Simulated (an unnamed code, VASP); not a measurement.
# One calculation of MnHg, two programs

Contents of INCAR:

```
SYSTEM = MnHg
PREC     = Accurate       ! precision mode
ENCUT    = 520            ! plane-wave cutoff, eV
EDIFF    = 1E-6           ! SCF threshold, eV
ISMEAR   = -1             ! smearing method
SIGMA    = 0.05           ! smearing width, eV
LREAL    = .False.        ! projectors in reciprocal space
LASPH    = .True.         ! aspherical terms in the spheres
NELM     = 150            ! most SCF steps
ALGO     = Normal         ! electronic algorithm
ISIF     = 2              ! what is computed and relaxed
LWAVE    = .False.        ! write WAVECAR
LCHARG   = .False.        ! write CHGCAR
ISPIN    = 2              ! spin polarisation
MAGMOM   = 4 0            ! initial moments
LORBIT   = 11             ! projections on sites
LMAXMIX  = 4              ! l up to which the mixer works
GGA      = PE             ! functional
NBANDS   = 24             ! bands
```

File KPOINTS:

```
Automatic mesh
0
Gamma
  11 11 11
  0 0 0
```

The input POSCAR:

```
MnHg
1.0
    3.2659322210      0.0000000000      0.0000000000
    0.0000000000      3.2659322210      0.0000000000
    0.0000000000      0.0000000000      3.2907644307
Mn Hg
1 1
Direct
    0.5000000000      0.5000000000      0.5000000000
    0.0000000000      0.0000000000      0.0000000000
```

Input for the unnamed code:

```yaml
crystal:
  lattice:
    - [3.265932221, 0.0, 0.0]
    - [0.0, 3.265932221, 0.0]
    - [0.0, 0.0, 3.2907644307]
  atoms:
    - { symbol: Mn, position: [0.5, 0.5, 0.5], spin: 4.0 }
    - { symbol: Hg, position: [0.0, 0.0, 0.0] }
magnetization:
  spin_polarized: true
kpoints:
  mp_grid: { grid: [11, 11, 11] }
scf:
  occupations: { method: fermi_dirac, width: 0.05 }
hamiltonian:
  xc: pbe
  pseudopotentials: { kind: all_electron, lapw: { basis_error: 0.0005 } }
output:
  forces: true
  stress: true
  eigenvalues: true
```

Change from the starting cell: volume scaled by 0.98.

Alike in both runs: task single point; functional PBE; k mesh 11 × 11 × 11; occupations fermi-dirac, width 0.05 eV; collinear spin.

|  | VASP | unnamed code |
| --- | --- | --- |
| version | VASP 6.6.1 | unnamed code |
| potentials or method | VASP PAW PBE potentials, release 64 (Mn_pv, Hg), cutoff 520 eV | all-electron LAPW, scalar-relativistic |

```csv
,VASP,unnamed code,unnamed code less VASP
pressure (GPa),4.0,3.4,-0.55
net moment per atom (μB),1.91,1.90,-0.003
size of the moment on the site where the two differ most (μB),3.74,3.83,+0.094
```

Site moments also hang on the region over which each program counts them. The unnamed code ran all-electron here, and VASP with PAW potentials.

Neither program's run includes spin-orbit coupling.
